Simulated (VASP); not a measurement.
Input of a VASP 6.6.1 run:

INCAR

```
PREC     = Accurate       # precision mode
ENCUT    = 520            # plane-wave cutoff, eV
EDIFF    = 1E-6           # SCF threshold, eV
ISMEAR   = -1             # smearing method
SIGMA    = 0.1            # smearing width, eV
LREAL    = False          # projectors in reciprocal space
LASPH    = True           # aspherical terms in the spheres
NELM     = 150            # most SCF steps
ALGO     = Normal         # electronic algorithm
ISIF     = 2              # what is computed and relaxed
LWAVE    = False          # write WAVECAR
LCHARG   = False          # write CHGCAR
ISPIN    = 2              # spin polarisation
MAGMOM   = 4.9            # initial moments
LORBIT   = 11             # projections on sites
LMAXMIX  = 6              # l up to which the mixer works
GGA      = PS             # functional
NBANDS   = 19             # bands
```

The input KPOINTS:

```
regular mesh
0
Gamma
  10 10 10
```

Contents of POSCAR:

```
Gd
1.0
    0.0000000000      2.6198468364      2.6198468364
    2.6198468364      0.0000000000      2.6198468364
    2.6198468364      2.6198468364      0.0000000000
Gd
1
Direct
    0.0000000000      0.0000000000      0.0000000000
```

Potentials or basis: VASP PAW PBE potentials, release 64 (Gd).

Run with:

```console
$ cat potpaw_PBE.64/Gd/POTCAR > POTCAR
$ mpirun -np 1 vasp_std > vasp.out
```

Q: Estimate the net moment.

A: 7.51 μB per cell.

Q: What does it give for the site moments?

A: Gd +6.92 μB.

Q: What does it give for the pressure?

A: -3.9 GPa.

Caveat: the cell stands under tension; the PAW data sets were made with another functional, which shifts forces and pressure a little. The state reached can hang on the start; a lower one may exist.

Time and hardware: the PBEsol single point behind this took 83 s of wall time on one MPI rank of Intel Xeon 8481C. The host was shared with other jobs.
